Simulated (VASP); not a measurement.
Set up this calculation in VASP 6.6.1, as the native input.

```
Task                   : single point
Functional             : LDA
Potentials or basis    : VASP PAW LDA potentials, release 64 (Y_sv)
Cutoff                 : 520 eV
k mesh                 : 10 × 10 × 6
Occupations            : methfessel-paxton, width 0.03 eV
Spin                   : no spin polarisation
Dipole correction      : no
Further INCAR settings : ALGO = Normal; EDIFF = 1e-07; NBANDS = 18
```

The structure of Y lies in POSCAR:

```
Y
1.0
    3.5392700426      0.0000000000      0.0000000000
   -1.7696350213      3.0650977678      0.0000000000
    0.0000000000      0.0000000000      5.5248319794
Y
2
Direct
    0.3333333333      0.6666666667      0.2500000000
    0.6666666667      0.3333333333      0.7500000000
```

The input as run:

INCAR

```
SYSTEM = Y
PREC     = Accurate       ! precision mode
ENCUT    = 520            ! plane-wave cutoff, eV
EDIFF    = 1E-7           ! SCF threshold, eV
ISMEAR   = 1              ! smearing method
SIGMA    = 0.03           ! smearing width, eV
LREAL    = .False.        ! projectors in reciprocal space
LASPH    = .True.         ! aspherical terms in the spheres
NELM     = 100            ! most SCF steps
ALGO     = Normal         ! electronic algorithm
ISIF     = 2              ! what is computed and relaxed
LWAVE    = .False.        ! write WAVECAR
LCHARG   = .False.        ! write CHGCAR
NBANDS   = 18             ! bands
```

KPOINTS

```
Automatic mesh
0
Gamma
  10 10 6
  0 0 0
```

Potentials or basis: VASP PAW LDA potentials, release 64 (Y_sv).

The run is started by

```sh
$ cat potpaw_LDA.64/Y_sv/POTCAR > POTCAR
$ mpirun -np 1 vasp_std > vasp.out
```

Results of the run:

| Quantity | Value |
| --- | --- |
| Pressure | -0.1 GPa |
| Band gap on the k mesh | zero (bands 11 and 12 overlap by 1.77 eV) |

It took 42 s on 1 thread of AMD EPYC 7R13 Processor (Zen 3) (shared host), peak memory 0.17 GiB.
